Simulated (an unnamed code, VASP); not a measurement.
## HfNb2O5: VASP beside the unnamed code

```xyz
16
Lattice="1.9605 -4.8826 0.0000 1.9605 4.8826 0.0000 0.0000 0.0000 11.2910" Properties=species:S:1:pos:R:3 pbc="T T T"
Hf    1.9605   -2.7700    8.4682
Hf    1.9605    2.7700    2.8227
Nb    1.9605    3.6981    6.0696
Nb    1.9605    3.6981   10.8669
Nb    1.9605   -3.6981    0.4241
Nb    1.9605   -3.6981    5.2214
O     1.9605   -4.2891    7.1467
O     1.9605   -4.2891    9.7898
O     1.9605    4.2891    1.5012
O     1.9605    4.2891    4.1443
O     1.9605   -1.6857   10.4290
O     1.9605   -1.6857    6.5075
O     1.9605    1.6857    4.7835
O     1.9605    1.6857    0.8620
O     1.9605    2.7563    8.4682
O     1.9605   -2.7563    2.8227
```

Alike in both runs: functional PBE; k mesh 8 × 8 × 4; occupations gaussian, width 0.1 eV; no spin polarisation.

The unnamed code relaxed the structure, and its values are those at the end. VASP's run is a single point on that final structure, the one shown.

|  | VASP | unnamed code |
| --- | --- | --- |
| version | VASP 6.6.1 | unnamed code |
| potentials or method | VASP PAW PBE potentials, release 64 (Hf_pv, Nb_sv, O) | scalar-relativistic, plane waves, PAW |
| plane-wave cutoff (eV) | 520 | 420 |
| valence electrons in the cell | 132 | 164 |

The unnamed code gave:

```
gap on the k mesh at the Fermi level (eV) : none
pressure (GPa)                            : 0.0
rms of the force components (eV/Å)        : 0.001
```

Question: What did VASP give for the same quantities?

Answer: gap on the k mesh at the Fermi level (eV): none; pressure (GPa): -1.1; rms of the force components (eV/Å): 0.052.

A gap of «none» marks a metal or a gap that the smearing closes. VASP's potentials hold 132 valence electrons a cell and the unnamed code's 164, so a difference there can come from the potentials and not from the codes.

Neither program's run includes spin-orbit coupling.

Run times:

- unnamed code: 12 min of wall time on 1 thread of an Intel Xeon at 2.5 GHz (Skylake/Cascade Lake), started by `dft run input.yaml --threads 1 --pin off --max-ram 2560MiB --backend cpu --events-out ev --progress --plain --runs-dir out`.

Each time is that of a single run on a host shared with other jobs, which can slow it. The unnamed code's time covers its whole relaxation, of 5 steps. The unnamed code was a development build. These times show the scale of the cost.
